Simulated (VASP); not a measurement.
Set up this calculation in VASP 6.6.1, as the native input.

```
Task                   : single point
Functional             : PBE
Potentials or basis    : VASP PAW PBE potentials, release 64 (Ti_sv, O)
Cutoff                 : 600 eV
k mesh                 : 6 × 6 × 12
Occupations            : gaussian, width 0.01 eV
Spin                   : no spin polarisation
Dipole correction      : no
Further INCAR settings : ALGO = Normal; EDIFF = 1e-06; NBANDS = 33
```

The structure of TiO2 lies in POSCAR:

```
TiO2
1.0
    4.6434348968      0.0000000000      0.0000000000
    0.0000000000      4.6434348968      0.0000000000
    0.0000000000      0.0000000000      2.9638048372
Ti O
2 4
Direct
    0.0000000000      0.0000000000      0.0000000000
    0.5000000000      0.5000000000      0.5000000000
    0.3051249549      0.3051249549      0.0000000000
    0.1948750451      0.8051249549      0.5000000000
    0.6948750451      0.6948750451      0.0000000000
    0.8051249549      0.1948750451      0.5000000000
```

The input as run:

INCAR

```
SYSTEM = TiO2
ALGO     = Normal         ! electronic algorithm
EDIFF    = 1E-6           ! SCF threshold, eV
ENCUT    = 600            ! plane-wave cutoff, eV
GGA      = PE             ! functional
GGA_COMPAT= .FALSE.      
ISIF     = 2              ! what is computed and relaxed
ISMEAR   = 0              ! smearing method
LASPH    = .TRUE.         ! aspherical terms in the spheres
LCHARG   = .FALSE.        ! write CHGCAR
LREAL    = .FALSE.        ! projectors in reciprocal space
LWAVE    = .FALSE.        ! write WAVECAR
NBANDS   = 33             ! bands
NELM     = 120            ! most SCF steps
PREC     = Accurate       ! precision mode
SIGMA    = 0.01           ! smearing width, eV
```

KPOINTS

```
k-points
0
G
  6 6 12
  0 0 0
```

Potentials or basis: VASP PAW PBE potentials, release 64 (Ti_sv, O).

Run with:

```sh
$ cat potpaw_PBE.64/Ti_sv/POTCAR potpaw_PBE.64/O/POTCAR > POTCAR
$ mpirun -np 1 vasp_std > vasp.out
```

It gave:

```yaml
Pressure: 0.4 GPa
Largest_force: 0.026 eV/Å
Band_gap_on_the_k_mesh: 1.84 eV
```

It took 4.3 min on 1 thread of Oxide Virtual Turin-like Processor (shared host), peak memory 0.24 GiB.
